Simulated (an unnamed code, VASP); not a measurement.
**One calculation of PbS2, two programs**

The input POSCAR:

```
PbS2
1.0
    6.3205439657      0.0000000000      0.0000000000
    0.0000000000      6.3205439657      0.0000000000
    0.0000000000      0.0000000000      3.8893493691
Pb S
2 4
Direct
    0.0000000000      0.0000000000      0.0000000000
    0.5000000000      0.5000000000      0.5000000000
    0.3067779322      0.3067779322      0.0000000000
    0.1932220678      0.8067779322      0.5000000000
    0.8067779322      0.1932220678      0.5000000000
    0.6932220678      0.6932220678      0.0000000000
```

The input INCAR.step1:

```
ALGO = Normal
EDIFF = 1E-4
ENCUT = 520
GGA = PE
ISMEAR = -1
LASPH = T
LCHARG = F
LREAL = F
LWAVE = T
NBANDS = 35
NELM = 80
PREC = Accurate
SIGMA = 0.02
```

File INCAR.step2:

```
ALGO = Normal
EDIFF = 1E-6
ENCUT = 520
ISIF = 2
ISMEAR = -1
ISTART = 1
LASPH = T
LCHARG = F
LMIXTAU = T
LREAL = F
LWAVE = F
METAGGA = R2SCAN
NBANDS = 35
NELM = 80
PREC = Accurate
SIGMA = 0.02
```

The input KPOINTS:

```
k-points
0
Gamma
  4 4 6
```

Input for the unnamed code:

```yaml
crystal:
  lattice:
    - [6.3205439657, 0.0, 0.0]
    - [0.0, 6.3205439657, 0.0]
    - [0.0, 0.0, 3.8893493691]
  atoms:
    - { symbol: Pb, position: [0.0, 0.0, 0.0] }
    - { symbol: Pb, position: [0.5, 0.5, 0.5] }
    - { symbol: S, position: [0.3067779322, 0.3067779322, 0.0] }
    - { symbol: S, position: [0.1932220678, 0.8067779322, 0.5] }
    - { symbol: S, position: [0.8067779322, 0.1932220678, 0.5] }
    - { symbol: S, position: [0.6932220678, 0.6932220678, 0.0] }
kpoints:
  mp_grid: { grid: [4, 4, 6] }
hamiltonian:
  xc: r2scan
scf:
  occupations: { method: fermi_dirac, width: 0.02 }
  n_extra_bands: 5
output:
  forces: true
  stress: true
  eigenvalues: true
```

Alike in both runs: task single point; functional r2SCAN; k mesh 4 × 4 × 6; occupations fermi-dirac, width 0.02 eV; no spin polarisation.

|  | VASP | unnamed code |
| --- | --- | --- |
| version | VASP 6.6.1 | unnamed code |
| potentials or method | VASP PAW PBE potentials, release 64 (Pb_d, S) | plane waves, PAW |
| plane-wave cutoff (eV) | 520 | 500 |
| valence electrons in the cell | 52 | 52 |

```tsv
	VASP	unnamed code	unnamed code less VASP
pressure (GPa)	1.8	1.8	0.00
traceless stress, the component that is largest in VASP (GPa)	0.30	0.33	+0.026
rms of the force components (eV/Å)	0.044	0.047	+0.0025
```

VASP's potentials were made for PBE, not for r2SCAN. Atom by atom the forces differ by 0.002 eV/Å (rms over components).

Spin-orbit coupling is off throughout.

Time and hardware:

- unnamed code: 6.8 s of wall time on 2 threads of an Arm Neoverse V2, started by `dft run input.yaml --threads 2 --pin off --max-ram 3686MiB --backend cpu --events-out ev --progress --plain --runs-dir out`.

Each run was timed once on a host shared with other jobs, which can slow it. A time includes anything else that the run computed. The unnamed code was a development build.
